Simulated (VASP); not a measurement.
## InGaSe: single point with PBE

InGaSe:

```
In Ga Se
1.0
     5.13914    0.00000    0.00000
     0.00000    5.13914    0.00000
     0.00000    0.00000    5.74278
In Ga Se
2 2 2
Direct
  0.00000 0.50000 0.99814
  0.50000 0.00000 0.00186
  0.00000 0.00000 0.26204
  0.00000 0.00000 0.73796
  0.50000 0.50000 0.72695
  0.50000 0.50000 0.27305
```

The cell was generated, and may not be a known phase.

```json
{"Program": "VASP 6.6.1", "Task": "single point", "Functional": "PBE", "Potentials or basis": "VASP PAW PBE potentials, release 64 (In_d, Ga_d, Se)", "Cutoff": "500 eV", "k mesh": "2 × 2 × 2", "Occupations": "gaussian, width 0.15 eV", "Spin": "no spin polarisation"}
```

- Pressure: -0.1 GPa
- Largest force: 0.045 eV/Å
- Band gap on the k mesh: zero (bands 32 and 33 overlap by 1.59 eV)

Forces in eV/Å, atoms in the order of the input:
```
In   0.000  0.000  0.014
In   0.000  0.000 -0.014
Ga   0.000  0.000 -0.045
Ga   0.000  0.000  0.045
Se   0.000  0.000  0.024
Se   0.000  0.000 -0.024
```

Stress tensor (GPa, compression positive):
```
-0.12  0.00  0.00
 0.00 -0.12  0.00
 0.00  0.00 -0.21
```

Levels at points of the mesh, in eV from the Fermi level:
| k point | band 29 | band 30 | band 31 | band 32 | band 33 | band 34 | band 35 | band 36 |
| --- | --- | --- | --- | --- | --- | --- | --- | --- |
| (0.00, 0.00, 0.00) | -2.25 | -1.51 | -1.51 | -0.28 | -0.28 | 1.18 | 2.29 | 2.55 |
| (0.50, 0.00, 0.00) | -2.42 | -1.60 | -1.32 | -0.85 | 0.30 | 0.78 | 2.69 | 2.78 |
| (0.50, 0.50, 0.00) | -2.93 | -2.21 | -0.68 | -0.68 | 2.30 | 2.30 | 2.82 | 2.98 |
| (0.00, 0.00, 0.50) | -2.91 | -2.91 | -1.99 | 0.32 | 0.32 | 1.32 | 1.43 | 1.98 |
| (0.50, 0.00, 0.50) | -2.67 | -2.60 | -1.11 | -1.08 | -0.92 | 1.01 | 1.03 | 2.42 |
| (0.50, 0.50, 0.50) | -2.71 | -1.98 | 0.67 | 0.67 | 1.75 | 1.75 | 3.13 | 3.17 |

Run time: 35 s on 1 thread of Intel Xeon 8481C (shared host), peak memory 0.25 GiB.

Caveat: the k points lie up to 0.61 Å⁻¹ apart, too coarse for converged energies and pressures of a metal; spin-orbit coupling is left out, which moves the levels of the heavy elements.
